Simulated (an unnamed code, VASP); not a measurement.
# One calculation of InSe, two programs

```
CELL_PARAMETERS angstrom
1.98034 1.14335 8.06139
-1.98034 1.14335 8.06139
0.00000 -2.28670 8.06139
ATOMIC_POSITIONS crystal
In 0.99886 0.99886 0.99886
In 0.11253 0.11253 0.11253
Se 0.61220 0.61220 0.61220
Se 0.83242 0.83242 0.83242
```

Alike in both runs: functional PBEsol; dispersion D3(BJ); k mesh 15 × 15 × 15; occupations gaussian, width 0.02 eV; no spin polarisation.

The unnamed code relaxed the structure, and its values are those at the end. VASP's run is a single point on that final structure, the one shown.

|  | VASP | unnamed code |
| --- | --- | --- |
| version | VASP 6.6.1 | unnamed code |
| potentials or method | VASP PAW PBE potentials, release 64 (In_d, Se) | scalar-relativistic, plane waves, PAW |
| plane-wave cutoff (eV) | 520 | 420 |
| valence electrons in the cell | 38 | 58 |

```csv
,VASP,unnamed code,unnamed code less VASP
gap on the k mesh at the Fermi level (eV),0.40,0.41,+0.011
least direct gap on the mesh (eV),0.46,0.47,+0.009
pressure (GPa),0.1,0.0,-0.07
rms of the force components (eV/Å),0.012,0.000,-0.0116
```

VASP's potentials were made for PBE, not for PBEsol. VASP's potentials hold 38 valence electrons a cell and the unnamed code's 58, so a difference there can come from the potentials and not from the codes.

Cost of the runs:

|  | unnamed code | VASP |
| --- | --- | --- |
| wall time | 13 min | not given |
| run on | 2 threads | 1 core |
| processor | Intel Xeon at 2.7 GHz | virtual AMD Turin |
| launch command | `dft run input.yaml --threads 2 --pin off --max-ram 5120MiB --backend cpu --events-out ev --progress --plain --runs-dir out` | `mpirun -np 1 vasp_std > vasp.out` |

Each time is that of a single run on a shared host, so it is rough. The unnamed code's time covers its whole relaxation, of 8 steps. The unnamed code was a development build.
